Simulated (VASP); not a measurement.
Input of a VASP 6.6.1 run:

File INCAR:

```
PREC = Accurate
ENCUT = 520
EDIFF = 1E-6
ISMEAR = -1
SIGMA = 0.05
LREAL = F
LASPH = T
NELM = 60
ALGO = Normal
ISIF = 2
LWAVE = F
LCHARG = F
GGA = PE
IBRION = 2
NSW = 80
EDIFFG = -0.02
```

KPOINTS

```
Automatic mesh
0
Gamma
  13 13 5
```

The input POSCAR:

```
B2O
1.0
    2.8790000000      0.0000000000      0.0000000000
   -1.4395000000      2.4932871375      0.0000000000
    0.0000000000      0.0000000000      7.0520000000
B O
4 2
Direct
    0.0000000000      0.0000000000      0.3800000000
    0.0000000000      0.0000000000      0.6200000000
    0.6666666667      0.3333333333      0.0230000000
    0.3333333333      0.6666666667      0.9770000000
    0.6666666667      0.3333333333      0.3060000000
    0.3333333333      0.6666666667      0.6940000000
```

Potentials or basis: VASP PAW PBE potentials, release 64 (B, O).

The run is started by

```sh
$ cat potpaw_PBE.64/B/POTCAR potpaw_PBE.64/O/POTCAR > POTCAR
$ mpirun -np 1 vasp_std > vasp.out
```

(1) What does it give for the energy gained by relaxing?

(2) Predict the band gap on the k mesh.

Answers

(1) 0.7 meV/atom.

(2) zero (bands 12 and 13 overlap by 1.11 eV).

Run time: the PBE relaxation behind this (6 atoms in its input) took 4.1 min (wall time) on one MPI rank of Intel Xeon 8481C. The host was shared with other jobs.
